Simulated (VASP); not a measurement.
# Fe (Im-3m) in VASP: a series of runs

The runs below take Fe through single point, with LDA.

All numbers are computed with VASP 6.6.1; they aren't measurements. Logs are shortened: lines on timing, memory, paths and dates and some standing lists are left out, and cuts for length are marked.

## Step 1: The cell of the first run

It takes space group Im-3m (No. 229, cubic). The conventional cell has a = 2.750 Å, b = 2.750 Å, c = 2.750 Å, α = 90.00°, β = 90.00°, γ = 90.00°. Fe (site symmetry m-3m) has 14 Fe at 2.38 to 2.75 Å within 3.1 Å.

## Step 2: Single point, LDA, collinear spin, antiferromagnetic start

INCAR reads:

```
PREC     = Accurate       # precision mode
ENCUT    = 540            # plane-wave cutoff, eV
EDIFF    = 1E-6           # SCF threshold, eV
ISMEAR   = 0              # smearing method
SIGMA    = 0.05           # smearing width, eV
LREAL    = False          # projectors in reciprocal space
LASPH    = True           # aspherical terms in the spheres
NELM     = 300            # most SCF steps
ALGO     = All            # electronic algorithm
ISIF     = 2              # what is computed and relaxed
LWAVE    = False          # write WAVECAR
LCHARG   = False          # write CHGCAR
ISPIN    = 2              # spin polarisation
MAGMOM   = 2.5 -2.5       # initial moments
LORBIT   = 11             # projections on sites
LMAXMIX  = 4              # l up to which the mixer works
GGA      = CA             # functional
NBANDS   = 19             # bands
GGA_COMPAT= False        
ISEARCH  = 1            
KPAR     = 4
```

KPOINTS reads:

```
regular mesh
0
Gamma
  16 16 16
```

POSCAR reads:

```
Fe
1.0
    2.7497047900      0.0000000000      0.0000000000
    0.0000000000      2.7497047900      0.0000000000
    0.0000000000      0.0000000000      2.7497047900
Fe
2
Direct
    0.0000000000      0.0000000000      0.0000000000
    0.5000000000      0.5000000000      0.5000000000
```

Potentials or basis: VASP PAW LDA potentials, release 64 (Fe).

Run with:

```sh
$ cat potpaw_LDA.64/Fe/POTCAR > POTCAR
$ mpirun -np 4 vasp_std > vasp.out
```

OUTCAR:

```text
PREC = Accurate
   ENCUT = 540
   EDIFF = 1E-6
   ISMEAR = 0
   LREAL = False
   LASPH = True
   NELM = 300
   ISIF = 2
   ISPIN = 2
   LORBIT = 11
   GGA = CA

 ion  position               nearest neighbor table
   1  0.000  0.000  0.000-   2 2.38   2 2.38   2 2.38   2 2.38   2 2.38   2 2.38   2 2.38   2 2.38

   2  0.500  0.500  0.500-   1 2.38   1 2.38   1 2.38   1 2.38   1 2.38   1 2.38   1 2.38   1 2.38

  LATTYP: Found a simple cubic cell.
 ALAT       =     2.7497047900

  Lattice vectors:

 A1 = (   2.7497047900,   0.0000000000,   0.0000000000)
 A2 = (   0.0000000000,   2.7497047900,   0.0000000000)
 A3 = (   0.0000000000,   0.0000000000,   2.7497047900)

Analysis of symmetry for initial positions (statically):
=====================================================================
 Subroutine PRICEL returns following result:

  LATTYP: Found a body centered cubic cell.
 ALAT       =     2.7497047900

  Lattice vectors:

 A1 = (   1.3748523950,   1.3748523950,  -1.3748523950)
 A2 = (  -1.3748523950,   1.3748523950,   1.3748523950)
 A3 = (   1.3748523950,  -1.3748523950,   1.3748523950)

   2 primitive cells build up your supercell.

 Routine SETGRP: Setting up the symmetry group for a
 simple cubic supercell.

 Subroutine GETGRP returns: Found 48 space group operations
 (whereof 48 operations were pure point group operations)
 out of a pool of 48 trial point group operations.

The static configuration has the point symmetry O_h .

Analysis of symmetry for dynamics (positions and initial velocities):
=====================================================================
 Subroutine PRICEL returns following result:

  LATTYP: Found a body centered cubic cell.
 ALAT       =     2.7497047900

  Lattice vectors:

 A1 = (   1.3748523950,   1.3748523950,  -1.3748523950)
 A2 = (  -1.3748523950,   1.3748523950,   1.3748523950)
 A3 = (   1.3748523950,  -1.3748523950,   1.3748523950)

   2 primitive cells build up your supercell.

 Routine SETGRP: Setting up the symmetry group for a
 simple cubic supercell.

 Subroutine GETGRP returns: Found 48 space group operations
 (whereof 48 operations were pure point group operations)
 out of a pool of 48 trial point group operations.

The dynamic configuration has the point symmetry O_h .

Analysis of structural, dynamic, and magnetic symmetry:
=====================================================================
 Subroutine PRICEL returns following result:

  LATTYP: Found a body centered cubic cell.
 ALAT       =     2.7497047900

  Lattice vectors:

 A1 = (   1.3748523950,   1.3748523950,  -1.3748523950)
 A2 = (  -1.3748523950,   1.3748523950,   1.3748523950)
 A3 = (   1.3748523950,  -1.3748523950,   1.3748523950)

   2 primitive cells build up your supercell.

 Routine SETGRP: Setting up the symmetry group for a
 simple cubic supercell.

 Subroutine GETGRP returns: Found 48 space group operations
 (whereof 48 operations were pure point group operations)
 out of a pool of 48 trial point group operations.

The overall configuration has the point symmetry O_h .

 Subroutine INISYM returns: Found 48 space group operations
 (whereof 48 operations are pure point group operations),
 and found     2 'primitive' translations

----------------------------------------------------------------------------------------

                                     Primitive cell

  volume of cell :      10.3951

  direct lattice vectors                    reciprocal lattice vectors
     1.374852395  1.374852395 -1.374852395     0.363675404  0.363675404  0.000000000
    -1.374852395  1.374852395  1.374852395    -0.000000000  0.363675404  0.363675404
     1.374852395 -1.374852395  1.374852395     0.363675404  0.000000000  0.363675404

  length of vectors
     2.381314201  2.381314201  2.381314201     0.514314688  0.514314688  0.514314688

  position of ions in fractional coordinates (direct lattice)
     0.000000000  0.000000000  0.000000000

  ion indices of the primitive-cell ions
   primitive index   ion index
                 1           1

----------------------------------------------------------------------------------------

 KPOINTS: regular mesh

Automatic generation of k-mesh.
 Grid dimensions read from file:
 generate k-points for:   16   16   16

 Generating k-lattice:

  Cartesian coordinates                     Fractional coordinates (reciprocal lattice)
     0.022729713  0.000000000  0.000000000     0.062500000  0.000000000  0.000000000
     0.000000000  0.022729713  0.000000000     0.000000000  0.062500000  0.000000000
     0.000000000  0.000000000  0.022729713     0.000000000  0.000000000  0.062500000

  Length of vectors
     0.022729713  0.022729713  0.022729713

  Shift w.r.t. Gamma in fractional coordinates (k-lattice)
     0.000000000  0.000000000  0.000000000

 Subroutine IBZKPT returns following result:
 ===========================================

 Found    165 irreducible k-points:

 Following reciprocal coordinates:
            Coordinates               Weight
  0.000000  0.000000  0.000000      1.000000
  0.062500  0.000000  0.000000      6.000000
  0.125000  0.000000  0.000000      6.000000
  0.187500  0.000000  0.000000      6.000000
  0.250000  0.000000  0.000000      6.000000
  0.312500  0.000000  0.000000      6.000000
[... 16 lines left out ...]
  0.437500  0.125000  0.000000     24.000000
  0.500000  0.125000  0.000000     12.000000
 [... further k-points ...]
   k-points           NKPTS =    165   k-points in BZ     NKDIM =    165   number of bands    NBANDS=     19
   number of dos      NEDOS =    301   number of ions     NIONS =      2
   total plane-waves  NPLWV =  13824
   dimension x,y,z NGX =    24 NGY =   24 NGZ =   24
   dimension x,y,z NGXF=    48 NGYF=   48 NGZF=   48
   ions per type =               2
   NGX,Y,Z   is equivalent  to a cutoff of  14.51, 14.51, 14.51 a.u.
   NGXF,Y,Z  is equivalent  to a cutoff of  29.02, 29.02, 29.02 a.u.
 SYSTEM =  unknown system
   PREC   = accura    normal or accurate (medium, high low for compatibility)
   ISTART =      0    job   : 0-new  1-cont  2-samecut
   ICHARG =      2    charge: 1-file 2-atom 10-const
   ISPIN  =      2    spin polarized calculation?
   LNONCOLLINEAR =      F non collinear calculations
   LSORBIT =      F    spin-orbit coupling
   LASPH  =      T    aspherical Exc in radial PAW
   ENCUT  =  540.0 eV  39.69 Ry    6.30 a.u.   5.21  5.21  5.21*2*pi/ulx,y,z
   NELM   =    300;   NELMIN=  2; NELMDL= -5     # of ELM steps
   EDIFF  = 0.1E-05   stopping-criterion for ELM
   LREAL  =      F    real-space projection
   EDIFFG = 0.1E-04   stopping-criterion for IOM
   NSW    =      0    number of steps for IOM
   IBRION =     -1    ionic relax: 0-MD 1-quasi-New 2-CG
   NFREE  =      0    steps in history (QN), initial steepest desc. (CG)
   ISIF   =      2    stress and relaxation
   ISYM   =      2    0-nonsym 1-usesym 2-fastsym
   POTIM  = 0.5000    time-step for ionic-motion
   TEBEG  =    0.0;   TEEND  =   0.0 temperature during run
   PSTRESS=    0.0 pullay stress
   NELECT =      16.0000    total number of electrons
   NUPDOWN=      -1.0000    fix difference up-down
   EMIN   =  10.00;   EMAX   =-10.00  energy-range for DOS
   EFERMI =   0.00;   METHOD = LEGACY
   ISMEAR =     0;   SIGMA  =   0.05  broadening in eV -4-tet -1-fermi 0-gaus
   EFERMI_NEDOS =   21; number of points for ismear=-14 and -15
   IALGO  =     58    algorithm
   IMIX   =      4    mixing-type and parameters
     AMIX     =   0.40;   BMIX     =  1.00
     AMIX_MAG =   1.60;   BMIX_MAG =  1.00
  volume/ion in A,a.u.               =      10.40        70.15
  Fermi-wavevector in a.u.,A,eV,Ry     =   1.500245  2.835051 30.623096  2.250734
  Thomas-Fermi vector in A             =   2.611770
   LORBIT       =     11    0 simple, 1 ext, 2 COOP (PROOUT), +10 PAW based schemes
   GGA     = CA    functional components
   LHFCALC =     F    Hartree Fock is set to
   AEXX    =    0.0000 exact exchange contribution
   IVDW    =     0    specifies the selected vdW correction
   LEPSILON=     F    determine dielectric tensor
   LRPA    =     F    only Hartree local field effects (RPA)
 spin polarized calculation
 Gauss-broadening in eV      SIGMA  =   0.05
  energy-cutoff  :      540.00
  volume of cell :       20.79
 maximum number of plane-waves:       624
 NGX is ok and might be reduce to    24

 number of electron      15.9999992 magnetization       0.0000000

 number of electron      15.9999992 magnetization      -0.0000000

 Free energy of the ion-electron system (eV)
  ---------------------------------------------------
  ext. energy  EPLUGINS =         0.00000000
  ---------------------------------------------------
  free energy    TOTEN  =       -17.89494134 eV

  energy without entropy =      -17.88695688  energy(sigma->0) =      -17.89094911

 E-fermi :   6.6731     XC(G=0): -13.9552

 val. band max:        6.6723631765   @ k =   0.5000   0.3125   0.3125
 cond. band min:       6.6733997086   @ k =   0.5000   0.3750   0.2500
 fundamental gap:      0.0010365321
 Fermi energy:         6.6730726729

 spin component 1

 k-point     1 :       0.0000    0.0000    0.0000
  band No.  band energies     occupation
      1      -2.2157      1.00000
      2       1.9381      1.00000
      3       1.9381      1.00000
      4       4.8619      1.00000
      5       4.8619      1.00000
      6       4.8619      1.00000
[... 11 lines left out ...]
     18      32.4935      0.00000
     19      32.4935      0.00000

 k-point     2 :       0.0625    0.0000    0.0000
  band No.  band energies     occupation
      1      -2.1283      1.00000
      2       1.9792      1.00000
      3       1.9795      1.00000
      4       4.8598      1.00000
      5       4.8598      1.00000
      6       4.8881      1.00000
[... 476 lines left out ...]
 k-point    24 :       0.5000    0.1250    0.0000
  band No.  band energies     occupation
      1       2.0286      1.00000
      2       2.0292      1.00000
      3       4.0920      1.00000
      4       4.0940      1.00000
      5       4.8367      1.00000
      6       4.8375      1.00000
[... 11 lines left out ...]
     18      26.6606      0.00000
     19      33.5030      0.00000

 [... further k-points ...]

 spin component 2

 k-point     1 :       0.0000    0.0000    0.0000
  band No.  band energies     occupation
      1      -2.2157      1.00000
      2       1.9381      1.00000
      3       1.9381      1.00000
      4       4.8619      1.00000
      5       4.8619      1.00000
      6       4.8619      1.00000
[... 11 lines left out ...]
     18      32.4935      0.00000
     19      32.5858      0.00000

 k-point     2 :       0.0625    0.0000    0.0000
  band No.  band energies     occupation
      1      -2.1283      1.00000
      2       1.9792      1.00000
      3       1.9795      1.00000
      4       4.8598      1.00000
      5       4.8598      1.00000
      6       4.8881      1.00000
[... 476 lines left out ...]
 k-point    24 :       0.5000    0.1250    0.0000
  band No.  band energies     occupation
      1       2.0286      1.00000
      2       2.0292      1.00000
      3       4.0920      1.00000
      4       4.0940      1.00000
      5       4.8367      1.00000
      6       4.8375      1.00000
[... 11 lines left out ...]
     18      26.7637      0.00000
     19      31.2112      0.00000

 [... further k-points ...]
[... 5 lines left out ...]
  --------------------------------------------------------------------------------------
  -------------------------------------------------------------------------------------
  Total       -2.1826604     -2.1826604     -2.1826604     -0.0000000     -0.0000000      0.0000000
  in kB     -168.2048585   -168.2048585   -168.2048585     -0.0000000     -0.0000000      0.0000000
  external PRESSURE =    -168.2048585 kB  Pullay stress =       0.0000000 kB

 VOLUME and BASIS-vectors are now :
 -----------------------------------------------------------------------------
  energy-cutoff  :      540.00
  volume of cell :       20.79
      direct lattice vectors                 reciprocal lattice vectors
     2.749704790  0.000000000  0.000000000     0.363675404  0.000000000  0.000000000
     0.000000000  2.749704790  0.000000000     0.000000000  0.363675404  0.000000000
     0.000000000  0.000000000  2.749704790     0.000000000  0.000000000  0.363675404

 POSITION                                       TOTAL-FORCE (eV/Angst)
 -----------------------------------------------------------------------------------
      0.00000      0.00000      0.00000         0.000000     -0.000000     -0.000000
      1.37485      1.37485      1.37485        -0.000000      0.000000      0.000000
 -----------------------------------------------------------------------------------
    total drift:                                0.000000      0.000000     -0.000000

  FREE ENERGIE OF THE ION-ELECTRON SYSTEM (eV)
  ---------------------------------------------------
  free  energy   TOTEN  =       -17.8949413423 eV

  energy  without entropy=      -17.8869564249  energy(sigma->0) =      -17.89094888

 total charge

# of ion       s       p       d       tot
------------------------------------------
    1        0.519   0.603   6.345   7.467
    2        0.519   0.603   6.345   7.467
--------------------------------------------------
tot          1.038   1.207  12.690  14.935

 magnetization (x)

# of ion       s       p       d       tot
------------------------------------------
    1       -0.000  -0.000  -0.003  -0.003
    2        0.000   0.000   0.003   0.003
--------------------------------------------------
tot          0.000   0.000   0.000   0.000
```

Run time: 4.2 min. Hardware: 4 MPI ranks of AMD EPYC, shared host; peak memory 0.3 GiB.

What came out:

```
Free energy                                           : -17.8949 eV
Pressure                                              : -16.8 GPa
Band gap on the k mesh                                : zero (filled and empty bands overlap)
Net moment                                            : 0.00 μB per cell
Valence electrons inside the program's atomic spheres : Fe 7.47
```

Levels at points of the mesh, in eV from the Fermi level:
Spin up:
| k point | band 5 | band 6 | band 7 | band 8 | band 9 | band 10 | band 11 | band 12 |
| --- | --- | --- | --- | --- | --- | --- | --- | --- |
| (0.00, 0.00, 0.00) | -1.81 | -1.81 | -0.06 | -0.06 | 1.08 | 1.08 | 1.08 | 10.64 |
| (0.50, 0.00, 0.00) | -1.33 | -1.33 | -1.33 | -1.33 | -0.41 | -0.41 | 1.24 | 1.24 |
| (0.50, 0.50, 0.00) | -0.07 | -0.07 | 0.19 | 0.19 | 0.57 | 0.57 | 1.41 | 1.41 |
| (0.50, 0.50, 0.50) | -3.04 | -3.04 | 0.23 | 0.23 | 0.24 | 0.24 | 9.62 | 9.62 |
Spin down:
```
           k point  band 4  band 5  band 6  band 7  band 8  band 9  band 10  band 11  band 12  band 13
(0.00, 0.00, 0.00)   -1.81   -1.81   -1.81   -0.06   -0.06    1.08     1.08     1.08    10.64    10.64
(0.50, 0.00, 0.00)   -2.48   -1.33   -1.33   -1.33   -1.33   -0.41    -0.41     1.24     1.24    21.78
(0.50, 0.50, 0.00)   -3.13   -0.07   -0.07    0.19    0.19    0.57     0.57     1.41     1.41     8.69
(0.50, 0.50, 0.50)   -3.04   -3.04   -3.04    0.23    0.23    0.24     0.24     9.62     9.62     9.62
```

Caveat: the cell stands under tension; the moments typed at the start vanished in this run.

## Step 3: Single point, LDA, collinear spin, ferromagnetic start (10.40 Å³/atom)

INCAR reads:

```
SYSTEM = Fe
ALGO = Normal
EDIFF = 1E-6
ENCUT = 690
GGA_COMPAT = .FALSE.
ISIF = 2
ISMEAR = 0
ISPIN = 2
LASPH = .TRUE.
LCHARG = .TRUE.
LELF = .TRUE.
LMAXMIX = 4
LORBIT = 11
LREAL = .FALSE.
LVHAR = .TRUE.
LWAVE = .FALSE.
MAGMOM = 2.2
NBANDS = 18
NELM = 200
PREC = Accurate
SIGMA = 0.05
```

KPOINTS reads:

```
k-points
0
G
  22 22 22
  0 0 0
```

POSCAR reads:

```
Fe
1.0
   -1.3748523950      1.3748523950      1.3748523950
    1.3748523950     -1.3748523950      1.3748523950
    1.3748523950      1.3748523950     -1.3748523950
Fe
1
Direct
    0.0000000000      0.0000000000      0.0000000000
```

Potentials or basis: VASP PAW LDA potentials, release 64 (Fe_sv).

Run with:

```sh
$ cat potpaw_LDA.64/Fe_sv/POTCAR > POTCAR
$ mpirun -np 1 vasp_std > vasp.out
```

Wall time 2.5 min (1 thread of AMD EPYC 7R43 (Zen 3), shared host); peak memory 0.19 GiB.

It converged, with:

```yaml
Free_energy: -9.3089 eV
Pressure: -2.3 GPa
Net_moment: 1.93 μB per cell
Site_moments: Fe +1.90 μB
Valence_electrons_inside_the_program's_atomic_spheres: Fe 13.81
```

Levels at points of the mesh, in eV from the Fermi level:
Spin up:
| k point | band 6 | band 7 | band 8 | band 9 | band 10 | band 11 | band 12 | band 13 |
| --- | --- | --- | --- | --- | --- | --- | --- | --- |
| (0.00, 0.00, 0.00) | -2.50 | -2.50 | -2.50 | -0.94 | -0.94 | 25.05 | 25.05 | 25.05 |
| (0.50, 0.00, 0.00) | -3.77 | -0.90 | -0.71 | 0.28 | 0.65 | 8.15 | 18.62 | 21.24 |
| (0.50, 0.50, 0.50) | -5.40 | 0.33 | 0.33 | 0.33 | 10.29 | 10.29 | 10.29 | 16.55 |
Spin down:
| k point | band 3 | band 4 | band 5 | band 6 | band 7 | band 8 | band 9 | band 10 | band 11 | band 12 |
| --- | --- | --- | --- | --- | --- | --- | --- | --- | --- | --- |
| (0.00, 0.00, 0.00) | -51.30 | -51.30 | -8.78 | -0.93 | -0.93 | -0.93 | 1.16 | 1.16 | 25.21 | 25.21 |
| (0.50, 0.00, 0.00) | -51.50 | -51.30 | -4.39 | -2.35 | 0.64 | 1.07 | 1.45 | 2.48 | 9.37 | 18.91 |
| (0.50, 0.50, 0.50) | -51.74 | -51.74 | -3.97 | -3.97 | 2.14 | 2.14 | 2.14 | 10.72 | 10.72 | 10.72 |

(Part 1 of 2 ends here.)
